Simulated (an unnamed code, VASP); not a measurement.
## Al2O3 in VASP and in the unnamed code

File POSCAR:

```
Al2O3
1.0
    2.4071010327      1.3897404275      4.4818246036
   -2.4071010327      1.3897404275      4.4818246036
    0.0000000000     -2.7794808601      4.4818246020
Al O
4 6
Direct
    1.0000000000      0.0000000000      0.0000000000
    0.5000000000      0.5000000000      0.5000000000
    0.3067275159      0.3067275159      0.3067275159
    0.6932724841      0.6932724841      0.6932724841
    0.8916369140      0.6042817630      0.2791968373
    0.7208031627      0.1083630860      0.3957182370
    0.3957182370      0.7208031627      0.1083630860
    0.6042817630      0.2791968373      0.8916369140
    0.2791968373      0.8916369140      0.6042817630
    0.1083630860      0.3957182370      0.7208031627
```

The input INCAR.step1:

```
PREC = Accurate ; ENCUT = 660
ISMEAR = 0 ; SIGMA = 0.02
LREAL = F ; LASPH = T
NELM = 120 ; NBANDS = 35
GGA = PE ; ALGO = Normal
EDIFF = 1E-5 ; LWAVE = T
LCHARG = F ; GGA_COMPAT = F
```

Contents of INCAR.step2:

```
PREC = Accurate ; ENCUT = 660
EDIFF = 1E-6 ; ISMEAR = 0
SIGMA = 0.02 ; LREAL = F
LASPH = T ; NELM = 120
ALGO = Normal ; ISIF = 2
LWAVE = F ; LCHARG = F
METAGGA = R2SCAN ; LMIXTAU = T
NBANDS = 35 ; ISTART = 1
GGA_COMPAT = F
```

Contents of KPOINTS:

```
regular mesh
0
Gamma
  6 6 6
```

Input for the unnamed code:

```yaml
crystal:
  lattice:
    - [2.4071010327, 1.3897404275, 4.4818246036]
    - [-2.4071010327, 1.3897404275, 4.4818246036]
    - [0.0, -2.7794808601, 4.481824602]
  atoms:
    - { symbol: Al, position: [1.0, 0.0, 0.0] }
    - { symbol: Al, position: [0.5, 0.5, 0.5] }
    - { symbol: Al, position: [0.3067275159, 0.3067275159, 0.3067275159] }
    - { symbol: Al, position: [0.6932724841, 0.6932724841, 0.6932724841] }
    - { symbol: O, position: [0.891636914, 0.604281763, 0.2791968373] }
    - { symbol: O, position: [0.7208031627, 0.108363086, 0.395718237] }
    - { symbol: O, position: [0.395718237, 0.7208031627, 0.108363086] }
    - { symbol: O, position: [0.604281763, 0.2791968373, 0.891636914] }
    - { symbol: O, position: [0.2791968373, 0.891636914, 0.604281763] }
    - { symbol: O, position: [0.108363086, 0.395718237, 0.7208031627] }
basis:
  ecutwfc: 500
kpoints:
  mp_grid: { grid: [6, 6, 6] }
hamiltonian:
  xc: r2scan
scf:
  occupations: { method: gaussian, width: 0.02 }
output:
  forces: true
  stress: true
  eigenvalues: true
```

Alike in both runs: task single point; functional r2SCAN; k mesh 6 × 6 × 6; occupations gaussian, width 0.02 eV; no spin polarisation.

|  | VASP | unnamed code |
| --- | --- | --- |
| version | VASP 6.6.1 | unnamed code |
| potentials or method | VASP PAW PBE potentials, release 64 (Al, O) | scalar-relativistic, plane waves, PAW |
| plane-wave cutoff (eV) | 660 | 500 |
| valence electrons in the cell | 48 | 48 |

|  | VASP | unnamed code | unnamed code less VASP |
| --- | --- | --- | --- |
| gap on the k mesh at the Fermi level (eV) | 6.81 | 6.80 | -0.017 |
| least direct gap on the mesh (eV) | 6.83 | 6.81 | -0.017 |
| pressure (GPa) | -2.9 | -2.1 | +0.81 |
| traceless stress, the component that is largest in VASP (GPa) | -0.12 | -0.02 | +0.101 |
| rms of the force components (eV/Å) | 0.066 | 0.060 | -0.0058 |

VASP's potentials were made for PBE, not for r2SCAN. Atom by atom the forces differ by 0.013 eV/Å (rms over components). The functional is the same, so the differences come from potentials, cutoffs and numerics.

How long it took:

|  | VASP | unnamed code |
| --- | --- | --- |
| wall time | not given | 2.3 s |
| run on | 1 core | 4 threads |
| processor | AMD EPYC 9755 | Intel Xeon 6975P-C (Granite Rapids) |
| launch command | `mpirun -np 1 vasp_std > vasp.out` | `dft run input.yaml --threads 4 --pin off --max-ram 10240MiB --backend cpu --events-out ev --progress --plain --runs-dir out` |

Each time is that of a single run on a host shared with other jobs, which can slow it. A time includes anything else that the run computed. The unnamed code was a development build.
